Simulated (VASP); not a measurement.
InGaN: single point with PBE

InGaN:

```
In Ga N
1.0
     4.21125    0.00000    0.00000
    -2.10562    3.64705    0.00000
     0.00000    0.00000    3.79896
In Ga N
1 1 1
Direct
  0.33333 0.66667 0.50000
  0.00000 0.00000 0.50000
  0.66667 0.33333 0.00000
```

The cell was generated, and may not be a known phase.

* Program: VASP 6.6.1
* Task: single point
* Functional: PBE
* Potentials or basis: VASP PAW PBE potentials, release 64 (In_d, Ga_d, N)
* Cutoff: 600 eV
* k mesh: 6 × 6 × 4
* Occupations: gaussian, width 0.1 eV
* Spin: no spin polarisation

```json
{
  "Pressure": "2.5 GPa",
  "Band gap on the k mesh": "zero (an odd number of electrons rules out a gap without spin polarisation)"
}
```

Stress tensor (GPa, compression positive):
```
  9.22   0.00   0.00
  0.00   9.22   0.00
  0.00   0.00 -10.95
```

Levels at points of the mesh, in eV from the Fermi level:
```
           k point  band 12  band 13  band 14  band 15  band 16  band 17  band 18  band 19
(0.00, 0.00, 0.00)    -7.56    -1.26    -0.85    -0.85     1.34     1.34     2.69     3.95
(0.50, 0.00, 0.00)    -7.24    -4.49    -2.30    -0.40     0.47     2.10     3.75     3.89
(0.00, 0.00, 0.50)    -8.31    -0.93    -0.48    -0.48     0.15     2.09     2.09     4.31
(0.50, 0.00, 0.50)    -6.02    -4.90    -2.83    -0.69    -0.04     0.06     2.00     3.56
```

It took 67 s on 1 thread of Intel Xeon 8481C (shared host), peak memory 0.2 GiB.

Caveat: the k points lie up to 0.41 Å⁻¹ apart, too coarse for converged energies and pressures of a metal; spin-orbit coupling is left out, which moves the levels of the heavy elements.
